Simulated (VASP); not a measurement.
## Pb33S32 (a cell with a defect): single point with PBEsol

The system is Pb33S32 (a cell with a defect).

```
CELL_PARAMETERS angstrom
11.80000 0.00000 0.00000
0.00000 11.80000 0.00000
0.00000 0.00000 11.80000
ATOMIC_POSITIONS crystal
S 0.24789 0.99828 0.00132
S 0.24998 0.99706 0.50128
S 0.24825 0.49843 0.00178
S 0.24643 0.49583 0.50330
S 0.74785 0.99706 0.00367
S 0.75159 0.00115 0.50527
S 0.74978 0.49583 0.00033
S 0.75967 0.48783 0.51353
S 0.99812 0.24805 0.00132
S 0.99690 0.25014 0.50128
S 0.99690 0.74801 0.00367
S 0.00099 0.75175 0.50527
S 0.49828 0.24840 0.00178
S 0.49567 0.24659 0.50329
S 0.49567 0.74993 0.00033
S 0.48767 0.75984 0.51353
S 0.99740 0.99755 0.25313
S 0.99923 0.99940 0.75279
S 0.99915 0.49622 0.24969
S 0.99717 0.49974 0.75097
S 0.49606 0.99931 0.24968
S 0.49958 0.99733 0.75097
S 0.48712 0.48728 0.24062
S 0.49587 0.49603 0.75285
S 0.24826 0.24842 0.25163
S 0.24782 0.24798 0.75150
S 0.24654 0.74989 0.24939
S 0.24980 0.74794 0.75065
S 0.74973 0.24670 0.24939
S 0.74777 0.24996 0.75065
S 0.75941 0.75957 0.24187
S 0.75141 0.75158 0.75497
Pb 0.99848 0.99865 0.00157
Pb 0.00328 0.00345 0.50316
Pb 0.00160 0.49661 0.99726
Pb 0.99748 0.49744 0.50233
Pb 0.49644 0.00176 0.99726
Pb 0.49727 0.99764 0.50233
Pb 0.49585 0.49601 0.00242
Pb 0.47312 0.47329 0.52563
Pb 0.24677 0.24693 0.00007
Pb 0.24318 0.24335 0.50159
Pb 0.24316 0.74837 0.99695
Pb 0.24909 0.74886 0.50228
Pb 0.74820 0.24333 0.99695
Pb 0.74869 0.24926 0.50228
Pb 0.74861 0.74878 0.00307
Pb 0.77429 0.77446 0.52822
Pb 0.24376 0.00181 0.24990
Pb 0.24799 0.99866 0.75195
Pb 0.24886 0.49621 0.24946
Pb 0.24341 0.49657 0.75526
Pb 0.74887 0.99767 0.25094
Pb 0.74962 0.00325 0.75697
Pb 0.77170 0.47362 0.22712
Pb 0.74861 0.49729 0.75134
Pb 0.00165 0.24393 0.24990
Pb 0.99850 0.24816 0.75194
Pb 0.99751 0.74904 0.25094
Pb 0.00308 0.74980 0.75698
Pb 0.49605 0.24902 0.24946
Pb 0.49640 0.24358 0.75526
Pb 0.47345 0.77186 0.22712
Pb 0.49712 0.74877 0.75134
Pb 0.62405 0.62422 0.37856
```

```yaml
Program: VASP 6.6.1
Task: single point
Functional: PBEsol
Potentials_or_basis: VASP PAW PBE potentials, release 64 (S, Pb_d)
Cutoff: 400 eV
k_mesh: 1 × 1 × 1, shifted
Occupations: fermi-dirac, width 0.05 eV
Spin: no spin polarisation
```

```yaml
Largest_force: 0.042 eV/Å
```

Forces in eV/Å, atoms in the order of the input:
```
S   -0.001  0.000  0.000
S    0.001  0.002  0.000
S    0.000  0.000  0.001
S    0.001 -0.001  0.002
S   -0.001  0.000  0.001
S   -0.001  0.005 -0.002
S    0.000 -0.001 -0.002
S   -0.002  0.004 -0.005
S    0.000 -0.001  0.000
S    0.002  0.001  0.000
S    0.000 -0.001  0.001
S    0.005 -0.001 -0.002
S   -0.001  0.000  0.001
S   -0.001  0.001  0.002
S   -0.001  0.000 -0.002
S    0.004 -0.002 -0.005
S   -0.002 -0.002  0.000
S   -0.001 -0.001 -0.001
S    0.004  0.001 -0.002
S    0.001 -0.001 -0.001
S    0.001  0.003 -0.002
S   -0.001  0.001 -0.001
S   -0.005 -0.005 -0.004
S    0.000  0.000  0.004
S    0.001  0.001  0.001
S   -0.001  0.000  0.000
S   -0.002  0.002 -0.002
S    0.002  0.000 -0.001
S    0.002 -0.002 -0.002
S    0.000  0.002 -0.001
S    0.001  0.001  0.000
S    0.000 -0.001  0.005
Pb   0.000  0.000  0.000
Pb   0.003  0.003  0.002
Pb  -0.001 -0.001  0.001
Pb   0.003 -0.002  0.001
Pb  -0.001 -0.001  0.001
Pb  -0.002  0.004  0.002
Pb   0.002  0.001  0.003
Pb  -0.002 -0.002 -0.002
Pb  -0.003 -0.003  0.006
Pb   0.000  0.000 -0.003
Pb   0.001  0.000 -0.003
Pb  -0.003 -0.002  0.004
Pb   0.001  0.001 -0.003
Pb  -0.002 -0.003  0.004
Pb  -0.001  0.000  0.001
Pb  -0.022 -0.023 -0.027
Pb  -0.001  0.003  0.000
Pb  -0.001 -0.005  0.002
Pb   0.000 -0.006  0.001
Pb   0.002  0.003 -0.003
Pb  -0.002 -0.002 -0.001
Pb   0.001  0.008  0.003
Pb  -0.001  0.004  0.003
Pb   0.001 -0.004  0.003
Pb   0.003 -0.001  0.000
Pb  -0.005 -0.001  0.002
Pb  -0.002 -0.002  0.000
Pb   0.008  0.001  0.003
Pb  -0.006  0.000  0.001
Pb   0.003  0.002 -0.003
Pb   0.004 -0.001  0.002
Pb  -0.004  0.001  0.004
Pb   0.024  0.024  0.012
```

Levels at points of the mesh, in eV from the Fermi level:
| k point | band 322 | band 323 | band 324 | band 325 | band 326 | band 327 | band 328 | band 329 | band 330 | band 331 |
| --- | --- | --- | --- | --- | --- | --- | --- | --- | --- | --- |
| (0.25, 0.25, 0.25) | -1.19 | -0.92 | -0.90 | -0.90 | -0.66 | 0.68 | 0.77 | 0.77 | 0.91 | 0.97 |

It took 12 min on 1 thread of AMD EPYC 9R45 96-Core Processor (Zen 5) (shared host), peak memory 1.1 GiB.

Caveat: the cell carries a net charge on a neutralising background, which shifts energy and pressure; the cell is charged against a uniform background, so pressure and absolute levels hang on convention; the PAW data sets were made with another functional, which shifts forces and pressure a little; spin-orbit coupling is left out, which moves the levels of the heavy elements.
